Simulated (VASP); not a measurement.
# Cd12C (a cell with a defect) in VASP: single point with PBEsol

Aim: the single point of Cd12C (a cell with a defect) with PBEsol.

Everything below comes from runs of VASP 6.6.1. Logs are shortened: lines on timing, memory, paths and dates and some standing lists are left out, and cuts for length are marked.

## 1. The cell of the first run

The cell holds a defect, 13 atoms: a = 5.960 Å, b = 8.940 Å, c = 5.620 Å, α = 90.00°, β = 90.00°, γ = 120.00°.

## 2. Single point, PBEsol

INCAR reads:

```
ALGO = Normal ; EDIFF = 1E-7
ENCUT = 520 ; GGA = PS
ISIF = 2 ; ISMEAR = -1
LASPH = True ; LCHARG = True
LELF = True ; LREAL = False
LVHAR = True ; LWAVE = False
NBANDS = 86 ; NELM = 60
PREC = Accurate ; SIGMA = 0.1
```

KPOINTS reads:

```
k-points
0
Gamma
  3 2 3
```

POSCAR reads:

```
Cd12C
1.0
    5.9600000000      0.0000000000      0.0000000000
   -4.4700000000      7.7422670000      0.0000000000
    0.0000000000      0.0000000000      5.6202800000
Cd C
12 1
Direct
   -0.0148409562     -0.0054292662      0.0007514711
    0.1611679169      0.2321061645      0.4988286631
    0.0087523241      0.3378955256     -0.0334368976
    0.1551391710      0.5557273197      0.4539529825
    0.0055808175      0.6626558733     -0.0119948431
    0.1618433545      0.8859819250      0.5356364861
    0.5061465269     -0.0097671118     -0.0010179396
    0.6822416400      0.2278961958      0.4990685238
    0.5059679345      0.3380159182     -0.0394686721
    0.6627679962      0.5605203263      0.5152339263
    0.5129768192      0.6672422760      0.0478560922
    0.6588407413      0.8850561511      0.5343927455
    0.3357848139      0.1134556024      0.2469532617
```

Potentials or basis: VASP PAW PBE potentials, release 64 (Cd, C).

Started as:

```sh
> cat potpaw_PBE.64/Cd/POTCAR potpaw_PBE.64/C/POTCAR > POTCAR
> mpirun -np 1 vasp_std > vasp.out
```

OUTCAR:

```text
EDIFF = 1E-7
   ENCUT = 520
   GGA = PS
   ISIF = 2
   ISMEAR = -1
   LASPH = True
   LREAL = False
   NELM = 60
   PREC = Accurate

 ion  position               nearest neighbor table
   1  0.985  0.995  0.001-  13 2.28   7 2.84  11 2.88   3 3.01   5 3.03   9 3.10  12 3.12   7 3.12
                             6 3.15   2 3.35   2 3.37  12 3.44   6 3.48
   2  0.161  0.232  0.499-  13 2.31   8 2.84   4 2.92  10 2.96  12 3.06   3 3.08   6 3.10   8 3.12
                             9 3.15   1 3.35   1 3.37   3 3.40   9 3.51
   3  0.009  0.338  0.967-   5 2.92   9 2.96   9 3.00   1 3.01  11 3.01   7 3.06   2 3.08   8 3.12
                             4 3.22   4 3.34   2 3.40   8 3.43
   4  0.155  0.556  0.454-   8 2.89   2 2.92  11 2.94   6 2.97  10 2.98  12 3.01  10 3.02   5 3.07
                             3 3.22   3 3.34   5 3.40
   5  0.006  0.663  0.988-   3 2.92   9 2.94   7 2.96  11 2.98  11 3.02   1 3.03   4 3.07   6 3.08
                            10 3.19   4 3.40  10 3.45   6 3.53
   6  0.162  0.886  0.536-  13 2.39  10 2.94  12 2.97   4 2.97  12 2.99   5 3.08   8 3.09   2 3.10
                             1 3.15   7 3.15   1 3.48   7 3.50   5 3.53
   7  0.506  0.990  0.999-  13 2.30   1 2.84  11 2.92   5 2.96   3 3.06  12 3.06   9 3.12   1 3.12
                             6 3.15   8 3.36   8 3.36  12 3.41   6 3.50
   8  0.682  0.228  0.499-  13 2.28   2 2.84   4 2.89  12 3.00  10 3.03   6 3.09   3 3.12   2 3.12
                             9 3.14   7 3.36   7 3.36   3 3.43   9 3.50
   9  0.506  0.338  0.961-  13 2.37   5 2.94   3 2.96  11 2.96   3 3.00  10 3.04   1 3.10   7 3.12
                             8 3.14   2 3.15   8 3.50   2 3.51  10 3.56
  10  0.663  0.561  0.515-  12 2.92   6 2.94   2 2.96   4 2.98   4 3.02   8 3.03   9 3.04  11 3.08
                             5 3.19  11 3.39   5 3.45   9 3.56
  11  0.513  0.667  0.048-   1 2.88   7 2.92   4 2.94   9 2.96   5 2.98   3 3.01   5 3.02  10 3.08
                            12 3.21  12 3.34  10 3.39
  12  0.659  0.885  0.534-  10 2.92   6 2.97   6 2.99   8 3.00   4 3.01   2 3.06   7 3.06   1 3.12
                            11 3.21  11 3.34   7 3.41   1 3.44
  13  0.336  0.113  0.247-   1 2.28   8 2.28   7 2.30   2 2.31   9 2.37   6 2.39

  LATTYP: Found a simple monoclinic cell.
 ALAT       =     5.9600000000
 B/A-ratio  =     0.9430000000
 C/A-ratio  =     1.3228756374
 COS(beta)  =    -0.1889822391

  Lattice vectors:

 A1 = (   5.9600000000,   0.0000000000,   0.0000000000)
 A2 = (   0.0000000000,   0.0000000000,   5.6202800000)
 A3 = (  -1.4900000000,  -7.7422670000,   0.0000000000)

Analysis of symmetry for initial positions (statically):
=====================================================================
 Subroutine PRICEL returns:
 Original cell was already a primitive cell.

 Routine SETGRP: Setting up the symmetry group for a
 simple monoclinic supercell.

 Subroutine GETGRP returns: Found  1 space group operations
 (whereof  1 operations were pure point group operations)
 out of a pool of  4 trial point group operations.

The static configuration has the point symmetry C_1 .

Analysis of symmetry for dynamics (positions and initial velocities):
=====================================================================
 Subroutine PRICEL returns:
 Original cell was already a primitive cell.

 Routine SETGRP: Setting up the symmetry group for a
 simple monoclinic supercell.

 Subroutine GETGRP returns: Found  1 space group operations
 (whereof  1 operations were pure point group operations)
 out of a pool of  4 trial point group operations.

The dynamic configuration has the point symmetry C_1 .

 Subroutine INISYM returns: Found  1 space group operations
 (whereof  1 operations are pure point group operations),
 and found     1 'primitive' translations

----------------------------------------------------------------------------------------

                                     Primitive cell

  volume of cell :     259.3417

  direct lattice vectors                    reciprocal lattice vectors
     5.960000000  0.000000000  0.000000000     0.167785235  0.096870852  0.000000000
    -4.470000000  7.742267000  0.000000000     0.000000000  0.129161136  0.000000000
     0.000000000  0.000000000  5.620280000     0.000000000  0.000000000  0.177927078

  length of vectors
     5.960000000  8.939999905  5.620280000     0.193741702  0.129161136  0.177927078

  position of ions in fractional coordinates (direct lattice)
     0.985159044  0.994570734  0.000751471
     0.161167917  0.232106165  0.498828663
     0.008752324  0.337895526  0.966563102
     0.155139171  0.555727320  0.453952982
     0.005580817  0.662655873  0.988005157
     0.161843355  0.885981925  0.535636486
     0.506146527  0.990232888  0.998982060
     0.682241640  0.227896196  0.499068524
     0.505967934  0.338015918  0.960531328
     0.662767996  0.560520326  0.515233926
     0.512976819  0.667242276  0.047856092
     0.658840741  0.885056151  0.534392745
     0.335784814  0.113455602  0.246953262
[... 37 lines left out ...]

 -----------------------------------------------------------------------------
|                                                                             |
|           W    W    AA    RRRRR   N    N  II  N    N   GGGG   !!!           |
|           W    W   A  A   R    R  NN   N  II  NN   N  G    G  !!!           |
|           W    W  A    A  R    R  N N  N  II  N N  N  G       !!!           |
|           W WW W  AAAAAA  RRRRR   N  N N  II  N  N N  G  GGG   !            |
|           WW  WW  A    A  R   R   N   NN  II  N   NN  G    G                |
|           W    W  A    A  R    R  N    N  II  N    N   GGGG   !!!           |
|                                                                             |
|     Your reciprocal lattice and k-lattice belong to different lattice       |
|     classes:                                                                |
|                                                                             |
|        The reciprocal lattice is simple monoclinic,                         |
|        whereas your k-lattice is hexagonal.                                 |
|                                                                             |
|     Results are often still useful ...                                      |
|                                                                             |
 -----------------------------------------------------------------------------

 Subroutine IBZKPT returns following result:
 ===========================================

 Found     10 irreducible k-points:

 Following reciprocal coordinates:
            Coordinates               Weight
  0.000000  0.000000  0.000000      1.000000
  0.333333  0.000000  0.000000      2.000000
  0.000000  0.500000  0.000000      1.000000
  0.333333  0.500000  0.000000      2.000000
  0.000000  0.000000  0.333333      2.000000
  0.333333  0.000000  0.333333      2.000000
 -0.333333 -0.000000  0.333333      2.000000
  0.000000  0.500000  0.333333      2.000000
  0.333333  0.500000  0.333333      2.000000
 -0.333333  0.500000  0.333333      2.000000
   k-points           NKPTS =     10   k-points in BZ     NKDIM =     10   number of bands    NBANDS=     86
   number of dos      NEDOS =    301   number of ions     NIONS =     13
   total plane-waves  NPLWV = 141120
   dimension x,y,z NGX =    48 NGY =   70 NGZ =   42
   dimension x,y,z NGXF=    96 NGYF=  140 NGZF=   84
   ions per type =              12   1
   NGX,Y,Z   is equivalent  to a cutoff of  13.39, 13.02, 12.42 a.u.
   NGXF,Y,Z  is equivalent  to a cutoff of  26.78, 26.03, 24.85 a.u.
 SYSTEM =  unknown system
   PREC   = accura    normal or accurate (medium, high low for compatibility)
   ISTART =      0    job   : 0-new  1-cont  2-samecut
   ICHARG =      2    charge: 1-file 2-atom 10-const
   ISPIN  =      1    spin polarized calculation?
   LNONCOLLINEAR =      F non collinear calculations
   LSORBIT =      F    spin-orbit coupling
   LASPH  =      T    aspherical Exc in radial PAW
   ENCUT  =  520.0 eV  38.22 Ry    6.18 a.u.  11.08 16.62 10.45*2*pi/ulx,y,z
   NELM   =     60;   NELMIN=  2; NELMDL= -5     # of ELM steps
   EDIFF  = 0.1E-06   stopping-criterion for ELM
   LREAL  =      F    real-space projection
   EDIFFG = 0.1E-05   stopping-criterion for IOM
   NSW    =      0    number of steps for IOM
   IBRION =     -1    ionic relax: 0-MD 1-quasi-New 2-CG
   NFREE  =      0    steps in history (QN), initial steepest desc. (CG)
   ISIF   =      2    stress and relaxation
   ISYM   =      2    0-nonsym 1-usesym 2-fastsym
   POTIM  = 0.5000    time-step for ionic-motion
   TEBEG  =    0.0;   TEEND  =   0.0 temperature during run
   PSTRESS=    0.0 pullay stress
   NELECT =     148.0000    total number of electrons
   NUPDOWN=      -1.0000    fix difference up-down
   EMIN   =  10.00;   EMAX   =-10.00  energy-range for DOS
   EFERMI =   0.00;   METHOD = LEGACY
   ISMEAR =    -1;   SIGMA  =   0.10  broadening in eV -4-tet -1-fermi 0-gaus
   EFERMI_NEDOS =   21; number of points for ismear=-14 and -15
   IALGO  =     38    algorithm
   IMIX   =      4    mixing-type and parameters
     AMIX     =   0.40;   BMIX     =  1.00
     AMIX_MAG =   1.60;   BMIX_MAG =  1.00
  volume/ion in A,a.u.               =      19.95       134.62
  Fermi-wavevector in a.u.,A,eV,Ry     =   1.357911  2.566080 25.088083  1.843922
  Thomas-Fermi vector in A             =   2.484789
   LORBIT       =      0    0 simple, 1 ext, 2 COOP (PROOUT), +10 PAW based schemes
   GGA     = PS    functional components
   LHFCALC =     F    Hartree Fock is set to
   AEXX    =    0.0000 exact exchange contribution
   IVDW    =     0    specifies the selected vdW correction
   LEPSILON=     F    determine dielectric tensor
   LRPA    =     F    only Hartree local field effects (RPA)
 non-spin polarized calculation
  energy-cutoff  :      520.00
  volume of cell :      259.34
 maximum number of plane-waves:      7003
 NGX is ok and might be reduce to    48

 number of electron     148.0000006 magnetization

 Free energy of the ion-electron system (eV)
  ---------------------------------------------------
  ext. energy  EPLUGINS =         0.00000000
  ---------------------------------------------------
  free energy    TOTEN  =       -20.26400760 eV

  energy without entropy =      -20.11372445  energy(sigma->0) =      -20.18886603

 E-fermi :   3.0259     XC(G=0): -11.3659

 val. band max:        3.0226510198   @ k =   0.0000   0.5000   0.3333
 cond. band min:       3.0459379140   @ k =   0.3333   0.5000   0.0000
 fundamental gap:      0.0232868942
 Fermi energy:         3.0258507897

 k-point     1 :       0.0000    0.0000    0.0000
  band No.  band energies     occupation
      1      -8.7840      2.00000
      2      -6.9401      2.00000
      3      -6.9091      2.00000
      4      -6.8429      2.00000
      5      -6.7686      2.00000
      6      -6.7617      2.00000
[... 879 lines left out ...]
     85       8.1163      0.00000
     86       8.3914      0.00000

------------------------ aborting loop because EDIFF is reached ----------------------------------------

  FORCE on cell =-STRESS in cart. coord.  units (eV):
  Direction    XX          YY          ZZ          XY          YZ          ZX
  --------------------------------------------------------------------------------------
  -------------------------------------------------------------------------------------
  Total        5.0430400      3.3840043      2.7177788      0.1439194      0.4859725     -0.1310394
  in kB       31.1552069     20.9059129     16.7900634      0.8891141      3.0022714     -0.8095433
  external PRESSURE =      22.9503944 kB  Pullay stress =       0.0000000 kB

 VOLUME and BASIS-vectors are now :
 -----------------------------------------------------------------------------
  energy-cutoff  :      520.00
  volume of cell :      259.34
      direct lattice vectors                 reciprocal lattice vectors
     5.960000000  0.000000000  0.000000000     0.167785235  0.096870852  0.000000000
    -4.470000000  7.742267000  0.000000000     0.000000000  0.129161136  0.000000000
     0.000000000  0.000000000  5.620280000     0.000000000  0.000000000  0.177927078

 POSITION                                       TOTAL-FORCE (eV/Angst)
 -----------------------------------------------------------------------------------
      1.42582      7.70023      0.00422        -0.011327     -0.031325     -0.051595
     -0.07695      1.79703      2.80356        -0.000916     -0.012176      0.041538
     -1.45823      2.61608      5.43236         0.000212      0.015135     -0.033155
     -1.55947      4.30259      2.55134        -0.009376      0.066594      0.036626
     -2.92881      5.13046      5.55287        -0.010047      0.005758      0.014347
     -2.99575      6.85951      3.01043        -0.000107     -0.017771     -0.017480
     -1.40971      7.66665      5.61456        -0.001986      0.021784     -0.035676
      3.04746      1.76443      2.80490         0.008369      0.035484      0.036839
      1.50464      2.61701      5.39846         0.009341      0.024670      0.018987
      1.44457      4.33970      2.89576         0.005688     -0.003924     -0.026311
      0.07477      5.16597      0.26896         0.008104     -0.065916     -0.035206
     -0.02951      6.85234      3.00344        -0.000570     -0.017431      0.025976
      1.49413      0.87840      1.38795         0.002615     -0.020882      0.025110
 -----------------------------------------------------------------------------------
    total drift:                                0.000059     -0.000246      0.000152

  FREE ENERGIE OF THE ION-ELECTRON SYSTEM (eV)
  ---------------------------------------------------
  free  energy   TOTEN  =       -20.2640075985 eV

  energy  without entropy=      -20.1137244547  energy(sigma->0) =      -20.18886603
```

It took 6.4 min on 1 thread of Intel Xeon 8481C, shared host; peak memory 0.43 GiB.

What came out:

* Free energy: -20.2640 eV
* Pressure: 2.3 GPa
* Largest force: 0.077 eV/Å
* Band gap on the k mesh: zero (bands 74 and 75 overlap by 0.97 eV)

Forces on the atoms (eV/Å):
```
Cd  -0.011 -0.031 -0.052
Cd  -0.001 -0.012  0.042
Cd   0.000  0.015 -0.033
Cd  -0.009  0.067  0.037
Cd  -0.010  0.006  0.014
Cd   0.000 -0.018 -0.017
Cd  -0.002  0.022 -0.036
Cd   0.008  0.035  0.037
Cd   0.009  0.025  0.019
Cd   0.006 -0.004 -0.026
Cd   0.008 -0.066 -0.035
Cd  -0.001 -0.017  0.026
C    0.003 -0.021  0.025
```

Stress tensor (GPa, compression positive):
```
 3.12  0.09 -0.08
 0.09  2.09  0.30
-0.08  0.30  1.68
```

Levels at points of the mesh, in eV from the Fermi level:
| k point | band 72 | band 73 | band 74 | band 75 | band 76 | band 77 |
| --- | --- | --- | --- | --- | --- | --- |
| (0.00, 0.00, 0.00) | -1.04 | -0.76 | -0.34 | 0.17 | 0.47 | 0.87 |
| (0.00, 0.50, 0.00) | -2.24 | -0.83 | -0.23 | 0.37 | 0.57 | 0.95 |

Caveat: the k points lie up to 0.41 Å⁻¹ apart, too coarse for converged energies and pressures of a metal; the PAW data sets were made with another functional, which shifts forces and pressure a little.

The gap in the log of VASP goes by the Fermi energy; the results here count the filled bands.